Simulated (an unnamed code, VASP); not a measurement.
# Ge in VASP and in the unnamed code

POSCAR

```
Ge
1.0
   -2.4930153970      2.4930153970      1.5015256437
    2.4930153970     -2.4930153970      1.5015256437
    2.4930153970      2.4930153970     -1.5015256437
Ge
2
Direct
    0.2500000000      0.7500000000      0.5000000000
    0.5000000000      0.5000000000      0.0000000000
```

Contents of INCAR.step1:

```
SYSTEM = Ge
ALGO = Normal ; EDIFF = 1E-5
ENCUT = 550 ; GGA = PE
GGA_COMPAT = .FALSE. ; ISMEAR = 0
KPAR = 4 ; LASPH = .TRUE.
LCHARG = .FALSE. ; LREAL = .FALSE.
LWAVE = .TRUE. ; NBANDS = 21
NELM = 120 ; PREC = Accurate
SIGMA = 0.15
```

The input INCAR.step2:

```
SYSTEM = Ge
ALGO = Normal ; EDIFF = 1E-6
ENCUT = 550 ; GGA_COMPAT = .FALSE.
ISIF = 2 ; ISMEAR = 0
ISTART = 1 ; KPAR = 4
LASPH = .TRUE. ; LCHARG = .FALSE.
LMIXTAU = .TRUE. ; LREAL = .FALSE.
LWAVE = .FALSE. ; METAGGA = R2SCAN
NBANDS = 21 ; NELM = 120
PREC = Accurate ; SIGMA = 0.15
```

KPOINTS

```
k-points
0
G
  26 26 26
  0 0 0
```

Input for the unnamed code:

```yaml
crystal:
  lattice:
    - [-2.493015397, 2.493015397, 1.5015256437]
    - [2.493015397, -2.493015397, 1.5015256437]
    - [2.493015397, 2.493015397, -1.5015256437]
  atoms:
    - { symbol: Ge, position: [0.25, 0.75, 0.5] }
    - { symbol: Ge, position: [0.5, 0.5, 0.0] }
basis:
  ecutwfc: 500
kpoints:
  mp_grid: { grid: [26, 26, 26] }
hamiltonian:
  xc: r2scan
scf:
  occupations: { method: gaussian, width: 0.15 }
output:
  forces: true
  stress: true
  eigenvalues: true
  write_density: true
  write_potential: true
  elf: true
  volumetric_format: npy
```

Alike in both runs: task single point; functional r2SCAN; k mesh 26 × 26 × 26; occupations gaussian, width 0.15 eV; no spin polarisation.

```csv
,VASP,unnamed code
version,VASP 6.6.1,unnamed code
potentials or method,"VASP PAW PBE potentials, release 64 (Ge_d)","scalar-relativistic, plane waves, PAW"
plane-wave cutoff (eV),550,500
valence electrons in the cell,28,28
```

```tsv
	VASP	unnamed code	unnamed code less VASP
gap on the k mesh at the Fermi level (eV)	none	none	-
pressure (GPa)	0.9	1.0	+0.05
traceless stress, the component that is largest in VASP (GPa)	-2.69	-2.64	+0.052
```

VASP's potentials were made for PBE, not for r2SCAN. A gap of «none» marks a metal or a gap that the smearing closes. With one functional, cell and mesh, what is left measures potentials, basis and numerics.

Run times:

|  | VASP | unnamed code |
| --- | --- | --- |
| wall time | not given | 222 s |
| run on | 4 cores (one MPI rank each) | 1 thread |
| processor | virtual AMD Turin | Intel Xeon at 2.5 GHz (Skylake/Cascade Lake) |
| launch command | `mpirun -np 4 vasp_std > vasp.out` | `dft run input.yaml --threads 1 --pin off --max-ram 2560MiB --backend cpu --events-out ev --progress --plain --runs-dir out` |

Each time is that of a single run on a shared host, so it is rough. A run may also have computed things that aren't shown. The unnamed code was a development build. These times show the scale of the cost.
